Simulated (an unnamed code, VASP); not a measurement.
Two plane-wave programs on SnSO

File POSCAR:

```
SnSO
1.0
    3.3415880801      0.0000000000      0.0000000000
   -1.6707940400      2.8939001663      0.0000000000
    0.0000000000      0.0000000000     29.1107887816
Sn O S
1 1 1
Direct
    0.0000000000      0.0000000000      0.3159691624
    0.3333333333      0.6666666667      0.3489072355
    0.6666666667      0.3333333333      0.2626147877
```

INCAR.step1

```
PREC     = Accurate       # precision mode
ENCUT    = 520            # plane-wave cutoff, eV
ISMEAR   = 0              # smearing method
SIGMA    = 0.01           # smearing width, eV
LREAL    = F              # projectors in reciprocal space
LASPH    = T              # aspherical terms in the spheres
NELM     = 80             # most SCF steps
LDIPOL   = T            
IDIPOL   = 3            
DIPOL    = 0.5 0.5 0.309
NBANDS   = 20             # bands
GGA      = PE             # functional
ALGO     = Normal         # electronic algorithm
EDIFF    = 1E-4           # SCF threshold, eV
LWAVE    = T              # write WAVECAR
LCHARG   = F              # write CHGCAR
```

The input INCAR.step2:

```
PREC     = Accurate       # precision mode
ENCUT    = 520            # plane-wave cutoff, eV
EDIFF    = 1E-7           # SCF threshold, eV
ISMEAR   = 0              # smearing method
SIGMA    = 0.01           # smearing width, eV
LREAL    = F              # projectors in reciprocal space
LASPH    = T              # aspherical terms in the spheres
NELM     = 80             # most SCF steps
ALGO     = Normal         # electronic algorithm
ISIF     = 2              # what is computed and relaxed
LWAVE    = F              # write WAVECAR
LCHARG   = T              # write CHGCAR
LDIPOL   = T            
IDIPOL   = 3            
DIPOL    = 0.5 0.5 0.309
METAGGA  = R2SCAN         # meta-GGA
LMIXTAU  = T            
LELF     = T              # ELF
LVHAR    = T            
LVACPOTAV= T            
NBANDS   = 20             # bands
ISTART   = 1
```

KPOINTS

```
regular mesh
0
Gamma
  12 12 1
```

Input for the unnamed code:

```yaml
crystal:
  lattice:
    - [3.3415880801, 0.0, 0.0]
    - [-1.67079404, 2.8939001663, 0.0]
    - [0.0, 0.0, 29.1107887816]
  atoms:
    - { symbol: Sn, position: [0.0, 0.0, 0.3159691624] }
    - { symbol: O, position: [0.3333333333, 0.6666666667, 0.3489072355] }
    - { symbol: S, position: [0.6666666667, 0.3333333333, 0.2626147877] }
  periodic: [true, true, false]
kpoints:
  mp_grid: { grid: [12, 12, 1] }
  band_path:
    path: [[0.0, 0.0, 0.0], [0.5, 0.0, 0.0], [0.3333333333, 0.3333333333, 0.0]]
    npoints: 1
hamiltonian:
  xc: r2scan
scf:
  occupations: { method: fixed }
  n_extra_bands: 4
output:
  forces: true
  stress: true
  eigenvalues: true
```

Change from the starting cell: hydrostatic strain -2.5%.

Alike in both runs: task single point; functional r2SCAN; k mesh 12 × 12 × 1; no spin polarisation.

|  | VASP | unnamed code |
| --- | --- | --- |
| version | VASP 6.6.1 | unnamed code |
| potentials or method | VASP PAW PBE potentials, release 64 (Sn_d, O, S) | plane waves, PAW |
| plane-wave cutoff (eV) | 520 | 500 |
| occupations | gaussian, width 0.01 eV | fixed |
| valence electrons in the cell | 26 | 26 |

```csv
,VASP,unnamed code,unnamed code less VASP
gap on the k mesh at the Fermi level (eV),1.07,1.09,+0.020
rms of the force components (eV/Å),0.044,0.000,-0.0440
```

VASP's potentials were made for PBE, not for r2SCAN. Atom by atom the forces differ by 0.044 eV/Å (rms over components).

How long it took:

|  | unnamed code | VASP |
| --- | --- | --- |
| wall time | 8.6 s | not given |
| run on | 4 threads | 1 core |
| processor | Arm Neoverse V2 | Intel Xeon 6975P-C (Granite Rapids) |
| launch command | `dft run input.yaml --threads 4 --pin off --max-ram 5529MiB --backend cpu --events-out ev --progress --plain --runs-dir out` | `mpirun -np 1 vasp_std > vasp.out` |

Each time is that of a single run on a host shared with other jobs, which can slow it. A run may also have computed things that aren't shown. The unnamed code was a development build.
